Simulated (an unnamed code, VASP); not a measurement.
# In: VASP beside the unnamed code

```
CELL_PARAMETERS angstrom
3.30225 -0.20183 -0.07791
-1.82592 3.16257 0.15583
-0.25012 0.43328 10.47172
ATOMIC_POSITIONS crystal
In 0.02329 0.98515 0.98670
In 0.33922 0.66961 0.25000
In 0.02329 0.03814 0.51330
In 0.61420 0.30710 0.75000
```

Alike in both runs: task single point; functional PBE; k mesh 14 × 14 × 4; occupations gaussian, width 0.1 eV; no spin polarisation.

```csv
,VASP,unnamed code
version,VASP 6.6.1,unnamed code
potentials or method,"VASP PAW PBE potentials, release 64 (In_d)","scalar-relativistic, plane waves, PAW"
plane-wave cutoff (eV),520,420
valence electrons in the cell,52,52
```

```tsv
	VASP	unnamed code	unnamed code less VASP
gap on the k mesh at the Fermi level (eV)	none	none	-
pressure (GPa)	2.8	2.8	-0.03
traceless stress, the component that is largest in VASP (GPa)	1.63	1.62	-0.006
rms of the force components (eV/Å)	0.245	0.245	-0.0005
```

Atom by atom the forces differ by 0.001 eV/Å (rms over components). A gap of «none» marks a metal or a gap that the smearing closes. With one functional, cell and mesh, what is left measures potentials, basis and numerics. The unnamed code's warnings: near symmetry operations not taken.
